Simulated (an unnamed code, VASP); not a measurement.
Two plane-wave programs on Rb2Si

```
Rb Si
1.0
     9.24049    0.00000    0.00000
     0.00000    9.24049    0.00000
     0.00000    0.00000    3.77065
Rb Si
4 2
Direct
  0.27000 0.27000 0.00000
  0.23000 0.77000 0.50000
  0.73000 0.73000 0.00000
  0.77000 0.23000 0.50000
  0.00000 0.00000 0.00000
  0.50000 0.50000 0.50000
```

Alike in both runs: functional PBE; k mesh 6 × 6 × 8; occupations gaussian, width 0.1 eV; no spin polarisation.

The unnamed code relaxed the structure, and its values are those at the end. VASP's run is a single point on that final structure, the one shown.

|  | VASP | unnamed code |
| --- | --- | --- |
| version | VASP 6.6.1 | unnamed code |
| potentials or method | VASP PAW PBE potentials, release 64 (Rb_sv, Si) | scalar-relativistic, plane waves, PAW |
| plane-wave cutoff (eV) | 500 | 420 |
| valence electrons in the cell | 44 | 44 |

|  | VASP | unnamed code | unnamed code less VASP |
| --- | --- | --- | --- |
| gap on the k mesh at the Fermi level (eV) | none | none | - |
| pressure (GPa) | 0.0 | 0.0 | -0.01 |
| rms of the force components (eV/Å) | 0.003 | 0.003 | -0.0002 |

A gap of «none» marks a metal or a gap that the smearing closes.

Run times:

- unnamed code: 230 s of wall time on 1 thread of an Intel Xeon Platinum 8488C (Sapphire Rapids), started by `dft run input.yaml --threads 1 --pin off --max-ram 2560MiB --backend cpu --events-out ev --progress --plain --runs-dir out`.

Each run was timed once on a host shared with other jobs, which can slow it. The unnamed code's time covers its whole relaxation, of 8 steps. The unnamed code was a development build. These times show the scale of the cost.
